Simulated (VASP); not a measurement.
# MoS2 (Cmcm) in VASP: a series of runs

The runs below take MoS2 through single point, with PBE.

Everything below comes from runs of VASP 6.6.1. Logs are shortened: lines on timing, memory, paths and dates and some standing lists are left out, and cuts for length are marked.

## (1) The cell of the first run

It takes space group Cmcm (No. 63, orthorhombic). The conventional cell has a = 3.186 Å, b = 5.352 Å, c = 14.510 Å, α = 90.00°, β = 90.00°, γ = 90.00°. Within 3.2 Å of Mo (site symmetry m2m) lie 6 S at 2.37 to 2.40 Å and 6 Mo at 3.11 to 3.19 Å. S (site symmetry m) has 3 Mo at 2.37 to 2.40 Å and 7 S at 3.11 to 3.19 Å within 3.2 Å.

## (2) Single point, PBE (strain -0.0300 x Voigt [0, 1, 0, 0, 0, 0])

Contents of INCAR:

```
SYSTEM = MoS2
PREC     = Accurate       ! precision mode
ENCUT    = 520            ! plane-wave cutoff, eV
EDIFF    = 1E-6           ! SCF threshold, eV
ISMEAR   = 0              ! smearing method
SIGMA    = 0.05           ! smearing width, eV
LREAL    = .False.        ! projectors in reciprocal space
LASPH    = .True.         ! aspherical terms in the spheres
NELM     = 100            ! most SCF steps
ALGO     = Normal         ! electronic algorithm
ISIF     = 2              ! what is computed and relaxed
LWAVE    = .False.        ! write WAVECAR
LCHARG   = .False.        ! write CHGCAR
GGA      = PE             ! functional
NBANDS   = 35             ! bands
```

Contents of KPOINTS:

```
Automatic mesh
0
Gamma
  12 12 2
  0 0 0
```

Contents of POSCAR:

```
MoS2
1.0
    3.1855822578      0.0000000000      0.0000000000
   -1.5927911289      2.6760313063      0.0000000000
    0.0000000000      0.0000000000     14.5104515858
Mo S
2 4
Direct
    0.3333333333      0.6666666667      0.2500000000
    0.6666666667      0.3333333333      0.7500000000
    0.3333333333      0.6666666667      0.6423151295
    0.6666666667      0.3333333333      0.1423151295
    0.3333333333      0.6666666667      0.8576848705
    0.6666666667      0.3333333333      0.3576848705
```

Potentials or basis: VASP PAW PBE potentials, release 64 (Mo_sv, S).

Run with:

```
$ cat potpaw_PBE.64/Mo_sv/POTCAR potpaw_PBE.64/S/POTCAR > POTCAR
$ mpirun -np 1 vasp_std > vasp.out
```

OUTCAR:

```text
SYSTEM = MoS2
   PREC = Accurate
   ENCUT = 520
   EDIFF = 1E-6
   ISMEAR = 0
   LREAL = .False.
   LASPH = .True.
   NELM = 100
   ISIF = 2
   GGA = PE

 ion  position               nearest neighbor table
   1  0.333  0.667  0.250-   4 2.37   6 2.37   4 2.40   6 2.40   4 2.40   6 2.40
   2  0.667  0.333  0.750-   3 2.37   5 2.37   3 2.40   5 2.40   3 2.40   5 2.40
   3  0.333  0.667  0.642-   2 2.37   2 2.40   2 2.40
   4  0.667  0.333  0.142-   1 2.37   1 2.40   1 2.40
   5  0.333  0.667  0.858-   2 2.37   2 2.40   2 2.40
   6  0.667  0.333  0.358-   1 2.37   1 2.40   1 2.40

  Warning from LATTYP: Monoclinic adjustment (A1->A3, A2->A1, A3->A2)!
  LATTYP: Found a base centered orthorhombic cell.
 ALAT       =     3.1855822578
 B/A-ratio  =     1.6800892834
 C/A-ratio  =     4.5550390514

  Lattice vectors:

 A1 = (   1.5927911289,  -2.6760313063,   0.0000000000)
 A2 = (   1.5927911289,   2.6760313063,   0.0000000000)
 A3 = (   0.0000000000,   0.0000000000,  14.5104515858)

Analysis of symmetry for initial positions (statically):
=====================================================================
 Subroutine PRICEL returns:
 Original cell was already a primitive cell.

 Routine SETGRP: Setting up the symmetry group for a
 base centered orthorhombic supercell.

 Subroutine GETGRP returns: Found  8 space group operations
 (whereof  4 operations were pure point group operations)
 out of a pool of  8 trial point group operations.

The static configuration has the point symmetry C_2h.
 The point group associated with its full space group is D_2h.

Analysis of symmetry for dynamics (positions and initial velocities):
=====================================================================
 Subroutine PRICEL returns:
 Original cell was already a primitive cell.

 Routine SETGRP: Setting up the symmetry group for a
 base centered orthorhombic supercell.

 Subroutine GETGRP returns: Found  8 space group operations
 (whereof  4 operations were pure point group operations)
 out of a pool of  8 trial point group operations.

The dynamic configuration has the point symmetry C_2h.
 The point group associated with its full space group is D_2h.

 Subroutine INISYM returns: Found  8 space group operations
 (whereof  4 operations are pure point group operations),
 and found     1 'primitive' translations

----------------------------------------------------------------------------------------

                                     Primitive cell

  volume of cell :     123.6975

  direct lattice vectors                    reciprocal lattice vectors
     3.185582258  0.000000000  0.000000000     0.313914355  0.186843853  0.000000000
    -1.592791129  2.676031306  0.000000000     0.000000000  0.373687706  0.000000000
     0.000000000  0.000000000 14.510451586     0.000000000  0.000000000  0.068915843

  length of vectors
     3.185582258  3.114181615 14.510451586     0.365311987  0.373687706  0.068915843

  position of ions in fractional coordinates (direct lattice)
     0.333333333  0.666666667  0.250000000
     0.666666667  0.333333333  0.750000000
     0.333333333  0.666666667  0.642315129
     0.666666667  0.333333333  0.142315129
     0.333333333  0.666666667  0.857684871
     0.666666667  0.333333333  0.357684871

  ion indices of the primitive-cell ions
   primitive index   ion index
                 1           1
                 2           2
                 3           3
                 4           4
                 5           5
                 6           6

----------------------------------------------------------------------------------------

 KPOINTS: Automatic mesh

Automatic generation of k-mesh.
 Grid dimensions read from file:
 generate k-points for:   12   12    2

 Generating k-lattice:

  Cartesian coordinates                     Fractional coordinates (reciprocal lattice)
     0.026159530  0.015570321  0.000000000     0.083333333 -0.000000000  0.000000000
     0.000000000  0.031140642  0.000000000     0.000000000  0.083333333  0.000000000
     0.000000000  0.000000000  0.034457921     0.000000000  0.000000000  0.500000000

  Length of vectors
     0.030442666  0.031140642  0.034457921

  Shift w.r.t. Gamma in fractional coordinates (k-lattice)
     0.000000000  0.000000000  0.000000000

 Subroutine IBZKPT returns following result:
 ===========================================

 Found     86 irreducible k-points:

 Following reciprocal coordinates:
            Coordinates               Weight
  0.000000  0.000000  0.000000      1.000000
  0.083333  0.000000  0.000000      4.000000
  0.166667 -0.000000  0.000000      4.000000
  0.250000 -0.000000  0.000000      4.000000
  0.333333 -0.000000  0.000000      4.000000
  0.416667  0.000000  0.000000      4.000000
[... 16 lines left out ...]
  0.333333  0.166667  0.000000      4.000000
  0.416667  0.166667  0.000000      4.000000
 [... further k-points ...]
   k-points           NKPTS =     86   k-points in BZ     NKDIM =     86   number of bands    NBANDS=     35
   number of dos      NEDOS =    301   number of ions     NIONS =      6
   total plane-waves  NPLWV =  62208
   dimension x,y,z NGX =    24 NGY =   24 NGZ =  108
   dimension x,y,z NGXF=    48 NGYF=   48 NGZF=  216
   ions per type =               2   4
   NGX,Y,Z   is equivalent  to a cutoff of  12.52, 12.81, 12.37 a.u.
   NGXF,Y,Z  is equivalent  to a cutoff of  25.05, 25.62, 24.75 a.u.
 SYSTEM =  MoS2
   PREC   = accura    normal or accurate (medium, high low for compatibility)
   ISTART =      0    job   : 0-new  1-cont  2-samecut
   ICHARG =      2    charge: 1-file 2-atom 10-const
   ISPIN  =      1    spin polarized calculation?
   LNONCOLLINEAR =      F non collinear calculations
   LSORBIT =      F    spin-orbit coupling
   LASPH  =      T    aspherical Exc in radial PAW
   ENCUT  =  520.0 eV  38.22 Ry    6.18 a.u.   5.92  5.79 26.98*2*pi/ulx,y,z
   NELM   =    100;   NELMIN=  2; NELMDL= -5     # of ELM steps
   EDIFF  = 0.1E-05   stopping-criterion for ELM
   LREAL  =      F    real-space projection
   EDIFFG = 0.1E-04   stopping-criterion for IOM
   NSW    =      0    number of steps for IOM
   IBRION =     -1    ionic relax: 0-MD 1-quasi-New 2-CG
   NFREE  =      0    steps in history (QN), initial steepest desc. (CG)
   ISIF   =      2    stress and relaxation
   ISYM   =      2    0-nonsym 1-usesym 2-fastsym
   POTIM  = 0.5000    time-step for ionic-motion
   TEBEG  =    0.0;   TEEND  =   0.0 temperature during run
   PSTRESS=    0.0 pullay stress
   NELECT =      52.0000    total number of electrons
   NUPDOWN=      -1.0000    fix difference up-down
   EMIN   =  10.00;   EMAX   =-10.00  energy-range for DOS
   EFERMI =   0.00;   METHOD = LEGACY
   ISMEAR =     0;   SIGMA  =   0.05  broadening in eV -4-tet -1-fermi 0-gaus
   EFERMI_NEDOS =   21; number of points for ismear=-14 and -15
   IALGO  =     38    algorithm
   IMIX   =      4    mixing-type and parameters
     AMIX     =   0.40;   BMIX     =  1.00
     AMIX_MAG =   1.60;   BMIX_MAG =  1.00
  volume/ion in A,a.u.               =      20.62       139.13
  Fermi-wavevector in a.u.,A,eV,Ry     =   1.226372  2.317507 20.463010  1.503989
  Thomas-Fermi vector in A             =   2.361375
   LORBIT       =      0    0 simple, 1 ext, 2 COOP (PROOUT), +10 PAW based schemes
   GGA     = PE    functional components
   LHFCALC =     F    Hartree Fock is set to
   AEXX    =    0.0000 exact exchange contribution
   IVDW    =     0    specifies the selected vdW correction
   LEPSILON=     F    determine dielectric tensor
   LRPA    =     F    only Hartree local field effects (RPA)
 non-spin polarized calculation
 Gauss-broadening in eV      SIGMA  =   0.05
  energy-cutoff  :      520.00
  volume of cell :      123.70
 maximum number of plane-waves:      3358
   NGX = 11   NGY = 11   NGZ = 53

 number of electron      52.0000003 magnetization

 Free energy of the ion-electron system (eV)
  ---------------------------------------------------
  ext. energy  EPLUGINS =         0.00000000
  ---------------------------------------------------
  free energy    TOTEN  =       -43.63550312 eV

  energy without entropy =      -43.63550312  energy(sigma->0) =      -43.63550312

 E-fermi :   5.5256     XC(G=0):  -9.7147

 val. band max:        5.2516596339   @ k =   0.0000   0.0000   0.0000
 cond. band min:       6.8918585490   @ k =   0.1667   0.1667   0.0000
 fundamental gap:      1.6401989151
 Fermi energy:         5.5256450672

 k-point     1 :       0.0000    0.0000    0.0000
  band No.  band energies     occupation
      1     -55.6960      2.00000
      2     -55.6959      2.00000
      3     -29.8721      2.00000
      4     -29.8721      2.00000
      5     -29.6352      2.00000
      6     -29.6352      2.00000
[... 27 lines left out ...]
     34       8.3727      0.00000
     35      11.2489      0.00000

 k-point     2 :       0.0833    0.0000    0.0000
  band No.  band energies     occupation
      1     -55.6930      2.00000
      2     -55.6930      2.00000
      3     -29.8664      2.00000
      4     -29.8664      2.00000
      5     -29.6590      2.00000
      6     -29.6590      2.00000
[... 27 lines left out ...]
     34       8.2667      0.00000
     35      11.6464      0.00000

 k-point     3 :       0.1667   -0.0000    0.0000
  band No.  band energies     occupation
      1     -55.6851      2.00000
      2     -55.6851      2.00000
      3     -29.8509      2.00000
      4     -29.8509      2.00000
      5     -29.7330      2.00000
      6     -29.7330      2.00000
[... 27 lines left out ...]
     34       8.6685      0.00000
     35      12.1712      0.00000
[... 723 lines left out ...]
 k-point    23 :       0.3333    0.1667    0.0000
  band No.  band energies     occupation
      1     -55.6507      2.00000
      2     -55.6507      2.00000
      3     -29.9969      2.00000
      4     -29.9969      2.00000
      5     -29.7845      2.00000
      6     -29.7845      2.00000
[... 27 lines left out ...]
     34       9.9028      0.00000
     35      12.0940      0.00000

 k-point    24 :       0.4167    0.1667    0.0000
  band No.  band energies     occupation
      1     -55.6489      2.00000
      2     -55.6489      2.00000
      3     -30.0094      2.00000
      4     -30.0094      2.00000
      5     -29.7806      2.00000
      6     -29.7806      2.00000
[... 27 lines left out ...]
     34       9.8559      0.00000
     35      11.6785      0.00000

 [... further k-points ...]

------------------------ aborting loop because EDIFF is reached ----------------------------------------

  FORCE on cell =-STRESS in cart. coord.  units (eV):
  Direction    XX          YY          ZZ          XY          YZ          ZX
  --------------------------------------------------------------------------------------
  -------------------------------------------------------------------------------------
  Total        1.5690104      5.3467987      1.8386873      0.0000000     -0.0000000      0.0000000
  in kB       20.3224213     69.2537780     23.8153796      0.0000000     -0.0000000      0.0000000
  external PRESSURE =      37.7971930 kB  Pullay stress =       0.0000000 kB

 VOLUME and BASIS-vectors are now :
 -----------------------------------------------------------------------------
  energy-cutoff  :      520.00
  volume of cell :      123.70
      direct lattice vectors                 reciprocal lattice vectors
     3.185582258  0.000000000  0.000000000     0.313914355  0.186843853  0.000000000
    -1.592791129  2.676031306  0.000000000     0.000000000  0.373687706  0.000000000
     0.000000000  0.000000000 14.510451586     0.000000000  0.000000000  0.068915843

 POSITION                                       TOTAL-FORCE (eV/Angst)
 -----------------------------------------------------------------------------------
     -0.00000      1.78402      3.62761         0.000000     -0.227993      0.000000
      1.59279      0.89201     10.88284         0.000000      0.227993      0.000000
     -0.00000      1.78402      9.32028        -0.000000     -0.114093     -0.293746
      1.59279      0.89201      2.06506         0.000000      0.114093     -0.293746
     -0.00000      1.78402     12.44539        -0.000000     -0.114093      0.293746
      1.59279      0.89201      5.19017         0.000000      0.114093      0.293746
 -----------------------------------------------------------------------------------
    total drift:                               -0.000000      0.000000     -0.000000

  FREE ENERGIE OF THE ION-ELECTRON SYSTEM (eV)
  ---------------------------------------------------
  free  energy   TOTEN  =       -43.6355031152 eV

  energy  without entropy=      -43.6355031152  energy(sigma->0) =      -43.63550312
```

Wall time 4.3 min (1 thread of AMD EPYC 7R13 (Zen 3), shared host); peak memory 0.4 GiB.

Results:

| Quantity | Value |
| --- | --- |
| Free energy | -43.6355 eV |
| Pressure | 3.8 GPa |
| Largest force | 0.315 eV/Å |
| Band gap on the k mesh | 1.64 eV (least direct gap 1.81 eV) |

Forces in eV/Å, atoms in the order of the input:
```
Mo   0.000 -0.228  0.000
Mo   0.000  0.228  0.000
S    0.000 -0.114 -0.294
S    0.000  0.114 -0.294
S    0.000 -0.114  0.294
S    0.000  0.114  0.294
```

Levels at points of the mesh, in eV from the valence-band top:
```csv
k point,band 23,band 24,band 25,band 26,band 27,band 28,band 29,band 30
"(0.00, 0.00, 0.00)",-1.53,-1.50,-0.48,0.00,2.61,2.62,2.87,2.88
"(0.50, 0.00, 0.00)",-0.94,-0.93,-0.84,-0.84,2.23,2.24,2.75,2.82
"(0.00, 0.50, 0.00)",-1.24,-1.22,-0.71,-0.71,2.29,2.30,2.75,2.85
"(0.00, 0.00, 0.50)",-1.52,-1.52,-0.19,-0.19,2.61,2.61,2.88,2.88
"(0.50, 0.00, 0.50)",-0.94,-0.94,-0.84,-0.84,2.24,2.24,2.79,2.79
"(0.00, 0.50, 0.50)",-1.23,-1.23,-0.71,-0.71,2.29,2.29,2.80,2.80
```

Caveat: the cell differs from its parent crystal (strain -0.0300 x Voigt [0, 1, 0, 0, 0, 0]); the cell stands under pressure; this functional lacks dispersion, which binds layers or chains, so the pressure and a relaxed spacing across them are unreliable. A k mesh can miss the band edges.

## (3) Single point, PBE (strain -0.0150 x Voigt [0, 1, 0, 0, 0, 0])

Contents of INCAR:

```
SYSTEM = MoS2
PREC = Accurate
ENCUT = 520
EDIFF = 1E-7
ISMEAR = 0
SIGMA = 0.05
LREAL = .False.
LASPH = .True.
NELM = 100
ALGO = Normal
ISIF = 2
LWAVE = .False.
LCHARG = .False.
GGA = PE
NBANDS = 35
```

Contents of KPOINTS:

```
regular mesh
0
Gamma
  12 12 2
  0 0 0
```

POSCAR, as its differences from that of step 2:

```diff
@@ -3,3 +3,3 @@
     3.1855822578      0.0000000000      0.0000000000
-   -1.5927911289      2.6760313063      0.0000000000
+   -1.5927911289      2.7174132337      0.0000000000
     0.0000000000      0.0000000000     14.5104515858
```

Potentials or basis: VASP PAW PBE potentials, release 64 (Mo_sv, S).

Run with:

```
$ cat potpaw_PBE.64/Mo_sv/POTCAR potpaw_PBE.64/S/POTCAR > POTCAR
$ mpirun -np 1 vasp_std > vasp.out
```

It took 4.9 min on 1 thread of AMD EPYC 7R13 (Zen 3), shared host; peak memory 0.4 GiB.

The run converged. Its results:

- Free energy: -43.6964 eV
- Pressure: 1.7 GPa
- Largest force: 0.144 eV/Å
- Band gap on the k mesh: 1.55 eV (least direct gap 1.74 eV)

Forces on the atoms (eV/Å):
```
Mo   0.000 -0.101  0.000
Mo   0.000  0.101  0.000
S    0.000 -0.051 -0.135
S    0.000  0.051 -0.135
S    0.000 -0.051  0.135
S    0.000  0.051  0.135
```

Stress tensor (GPa, compression positive):
```
0.90 0.00 0.00
0.00 3.21 0.00
0.00 0.00 1.06
```

Levels at points of the mesh, in eV from the valence-band top:
```csv
k point,band 22,band 23,band 24,band 25,band 26,band 27,band 28,band 29,band 30,band 31
"(0.00, 0.00, 0.00)",-1.69,-1.64,-1.61,-0.46,0.00,2.56,2.56,2.69,2.70,2.81
"(0.50, 0.00, 0.00)",-2.12,-1.09,-1.07,-0.86,-0.86,2.12,2.12,2.60,2.67,3.59
"(0.00, 0.50, 0.00)",-2.08,-1.23,-1.21,-0.80,-0.79,2.13,2.14,2.61,2.69,3.57
"(0.00, 0.00, 0.50)",-1.70,-1.64,-1.64,-0.19,-0.19,2.56,2.56,2.69,2.69,2.82
"(0.50, 0.00, 0.50)",-2.13,-1.08,-1.08,-0.86,-0.86,2.12,2.12,2.64,2.64,3.72
"(0.00, 0.50, 0.50)",-2.09,-1.22,-1.22,-0.79,-0.79,2.14,2.14,2.65,2.65,3.71
```

Caveat: the cell differs from its parent crystal (strain -0.0150 x Voigt [0, 1, 0, 0, 0, 0]); this functional lacks dispersion, which binds layers or chains, so the pressure and a relaxed spacing across them are unreliable.
